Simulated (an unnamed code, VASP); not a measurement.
KTaO3: VASP beside the unnamed code

```
K Ta O
1.0
     4.03003    0.00000    0.00000
     0.00000    4.03003    0.00000
     0.00000    0.00000    3.97631
K Ta O
1 1 3
Direct
  0.00000 0.00000 0.00000
  0.50000 0.50000 0.50000
  0.50000 0.50000 0.00000
  0.50000 0.00000 0.50000
  0.00000 0.50000 0.50000
```

Change from the starting cell: epitaxial_xy strain +1.0%.

Alike in both runs: task single point; functional HSE06; k mesh 4 × 4 × 4; no spin polarisation.

```csv
,VASP,unnamed code
version,VASP 6.6.1,unnamed code
potentials or method,"VASP PAW PBE potentials, release 64 (K_sv, Ta_sv_GW, O)","plane waves, PAW"
plane-wave cutoff (eV),520,420
occupations,"gaussian, width 0.01 eV",fixed
valence electrons in the cell,40,40
```

VASP gave:

```
gap on the k mesh at the Fermi level (eV) : 3.45
```

Which values does the unnamed code return?

gap on the k mesh at the Fermi level (eV): 3.49.

The unnamed code's warnings: stress exchange threshold loose, stress scf threshold loose.

Spin-orbit coupling is off throughout.

Time and hardware:

- unnamed code: 22 s of wall time on 1 NVIDIA H100 GPU, with 2 threads of an AMD EPYC 7R13 (Zen 3).

Each run was timed once on a shared host, so it is rough. A time includes anything else that the run computed. The unnamed code was a development build. These times show the scale of the cost.
